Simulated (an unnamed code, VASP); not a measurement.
One calculation of BAs, two programs

```
CELL_PARAMETERS angstrom
0.00000 2.36795 2.40297
2.36795 0.00000 2.40297
2.36795 2.36795 0.00000
ATOMIC_POSITIONS crystal
B 0.00000 0.00000 0.00000
As 0.25000 0.25000 0.25000
```

Change from the starting cell: epitaxial_xy strain -1.0%.

Alike in both runs: task single point; functional r2SCAN; k mesh 10 × 10 × 10; occupations fermi-dirac, width 0.02 eV; non-collinear spin, spin-orbit coupling.

|  | VASP | unnamed code |
| --- | --- | --- |
| version | VASP 6.6.1 | unnamed code |
| potentials or method | VASP PAW PBE potentials, release 64 (B, As) | plane waves, PAW |
| plane-wave cutoff (eV) | 520 | 500 |
| valence electrons in the cell | 8 | 18 |

|  | VASP | unnamed code | unnamed code less VASP |
| --- | --- | --- | --- |
| pressure (GPa) | 2.5 | 2.2 | -0.29 |
| traceless stress, the component that is largest in VASP (GPa) | -2.26 | -2.26 | -0.004 |

VASP's potentials were made for PBE, not for r2SCAN. With one functional, cell and mesh, what is left measures potentials, basis and numerics. VASP's potentials hold 8 valence electrons a cell and the unnamed code's 18, so a difference there can come from the potentials and not from the codes.

Time and hardware:

|  | VASP | unnamed code |
| --- | --- | --- |
| wall time | not given | 6.8 s |
| run on | 1 core | 2 threads |
| processor | AMD EPYC 9R45 (Zen 5) | AMD EPYC 7R13 (Zen 3) |
| GPUs | none | 1 NVIDIA H100 GPU |
| launch command | `mpirun -np 1 vasp_ncl > vasp.out` | not recorded |

Each time is that of a single run on a shared host, so it is rough. A time includes anything else that the run computed. The unnamed code was a development build.
